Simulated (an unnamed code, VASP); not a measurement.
TiO2 in VASP and in the unnamed code

```
Ti O
1.0
    -3.77067    0.00000    0.00000
     0.00000   -3.77067    0.00000
    -1.57124    1.57124    9.54634
Ti O
4 8
Direct
  0.63539 0.36461 0.87500
  0.34374 0.65626 0.37500
  0.23956 0.26044 0.62500
  0.94791 0.55209 0.12500
  0.25722 0.74278 0.58262
  0.96557 0.03443 0.08262
  0.15305 0.34695 0.83262
  0.86140 0.63860 0.33262
  0.32608 0.17392 0.41738
  0.61773 0.88227 0.91738
  0.72190 0.27810 0.66738
  0.43025 0.56975 0.16738
```

Alike in both runs: task single point; functional PBEsol; k mesh 7 × 7 × 3; occupations gaussian, width 0.05 eV; no spin polarisation.

|  | VASP | unnamed code |
| --- | --- | --- |
| version | VASP 6.6.1 | unnamed code |
| potentials or method | VASP PAW PBE potentials, release 64 (Ti_sv, O) | scalar-relativistic, plane waves, PAW |
| plane-wave cutoff (eV) | 520 | 420 |
| valence electrons in the cell | 96 | 96 |

|  | VASP | unnamed code | unnamed code less VASP |
| --- | --- | --- | --- |
| gap on the k mesh at the Fermi level (eV) | 0.80 | 0.82 | +0.020 |
| least direct gap on the mesh (eV) | 0.81 | 0.83 | +0.019 |
| pressure (GPa) | -2.6 | -3.2 | -0.64 |
| traceless stress, the component that is largest in VASP (GPa) | -15.52 | -15.63 | -0.112 |
| rms of the force components (eV/Å) | 0.675 | 0.687 | +0.0121 |

VASP's potentials were made for PBE, not for PBEsol.

How long it took:

- unnamed code: 16 s of wall time on 2 threads of an Intel Xeon at 2.6 GHz (Ice Lake), started by `dft run input.yaml --threads 2 --pin off --max-ram 5120MiB --backend cpu --events-out ev --progress --plain --runs-dir out`.

Each time is that of a single run on a shared host, so it is rough. A time includes anything else that the run computed. The unnamed code was a development build. These times show the scale of the cost.
